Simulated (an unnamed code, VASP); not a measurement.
Two plane-wave programs on AgPd3Ru5Pt5Rh2

```
CELL_PARAMETERS angstrom
-3.89950 3.91595 -3.88846
3.90214 3.91349 3.88337
3.89979 -3.91085 -3.88365
ATOMIC_POSITIONS crystal
Ru 0.75264 0.50795 0.74561
Ru 0.99840 0.50587 0.51019
Ru 0.73977 0.99345 0.24282
Ru 0.74282 0.73304 0.48884
Ru 0.25530 0.74900 0.99217
Rh 0.50336 0.74635 0.75497
Rh 0.51173 0.51419 0.00569
Pd 0.25048 0.99553 0.74799
Pd 0.99812 0.99184 0.99745
Pd 0.99805 0.74913 0.24824
Ag 0.00343 0.24764 0.74975
Pt 0.50572 0.00015 0.49803
Pt 0.25286 0.25638 0.50094
Pt 0.51000 0.25171 0.25359
Pt 0.25674 0.50754 0.25350
Pt 0.75269 0.25174 0.00381
```

Alike in both runs: functional PBE; k mesh 3 × 3 × 3; occupations gaussian, width 0.1 eV; no spin polarisation.

The unnamed code relaxed the structure, and its values are those at the end. VASP's run is a single point on that final structure, the one shown.

```csv
,VASP,unnamed code
version,VASP 6.6.1,unnamed code
potentials or method,"VASP PAW PBE potentials, release 64 (Ru_pv, Rh_pv, Pd, Ag, Pt)","scalar-relativistic, plane waves, PAW"
plane-wave cutoff (eV),520,420
valence electrons in the cell,191,277
```

|  | VASP | unnamed code | unnamed code less VASP |
| --- | --- | --- | --- |
| gap on the k mesh at the Fermi level (eV) | none | none | - |
| pressure (GPa) | -0.3 | 0.0 | +0.29 |
| rms of the force components (eV/Å) | 0.004 | 0.003 | -0.0015 |

A gap of «none» marks a metal or a gap that the smearing closes. The functional is the same, so the differences come from potentials, cutoffs and numerics. VASP's potentials hold 191 valence electrons a cell and the unnamed code's 277, so a difference there can come from the potentials and not from the codes.

The k mesh is coarse, so the values compare programs but aren't converged. Neither program's run includes spin-orbit coupling.

How long it took:

|  | unnamed code | VASP |
| --- | --- | --- |
| wall time | 116 s | not given |
| run on | 4 threads | 1 core |
| processor | Intel Xeon Platinum 8259CL (Skylake/Cascade Lake) | AMD EPYC 9R45 (Zen 5) |
| launch command | `dft run input.yaml --threads 4 --pin off --max-ram 9216MiB --backend cpu --events-out ev --progress --plain --runs-dir out` | `mpirun -np 1 vasp_std > vasp.out` |

Each run was timed once on a shared host, so it is rough. The unnamed code's time covers its whole relaxation, of 6 steps. The unnamed code was a development build.
